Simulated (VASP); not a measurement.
The system is ZnO.

```
CELL_PARAMETERS angstrom
3.02519 0.00000 0.00000
-1.51259 2.61989 0.00000
0.00000 0.00000 5.19210
ATOMIC_POSITIONS crystal
Zn 0.00000 0.00000 0.00000
Zn 0.00000 0.00000 0.50000
O 0.33333 0.66667 0.25000
O 0.66667 0.33333 0.75000
```

- Program: VASP 6.6.1
- Task: relaxation of cell and atoms
- Functional: PBEsol
- Potentials or basis: VASP PAW PBE potentials, release 64 (Zn, O)
- Cutoff: 600 eV
- k mesh: 12 × 12 × 4
- Occupations: fermi-dirac, width 0.02 eV
- Spin: no spin polarisation

At the start: pressure -6.9 GPa; volume 10.29 Å³/atom.

Problem. How do energy, volume and symmetry change on relaxing?

Solution. Over 8 steps the energy falls by 9.0 meV/atom and the volume is 9.88 Å³/atom (-4.0 %); space group P6_3/mmc (No. 194, to 0.1 Å) before and after.

Step by step:
```
step  energy change (eV)  largest force (eV/Å)  pressure (GPa)  volume (Å³)
   1              0.0000                0.0000           -6.86        41.15
   2             -0.0225                0.0000            4.62        38.58
   3             -0.0358                0.0000           -0.05        39.53
   4             -0.0358                0.0000            0.11        39.50
   5             -0.0360                0.0000            0.06        39.49
   6             -0.0360                0.0000            0.14        39.48
   7             -0.0360                0.0000            0.10        39.48
   8             -0.0360                0.0000           -0.07        39.52
```

Final structure:
```
CELL_PARAMETERS angstrom
2.98300 0.00000 0.00000
-1.49150 2.58335 0.00000
0.00000 0.00000 5.12808
ATOMIC_POSITIONS crystal
Zn 0.00000 0.00000 0.00000
Zn 0.00000 0.00000 0.50000
O 0.33333 0.66667 0.25000
O 0.66667 0.33333 0.75000
```

Caveat: the PAW data sets were made with another functional, which shifts forces and pressure a little.

The PBEsol cell relaxation behind this (4 atoms in its input) took 1.8 min on one MPI rank of Intel Xeon 6975P-C (Granite Rapids). The command was `mpirun -np 1 vasp_std > vasp.out`. The host was shared with other jobs.
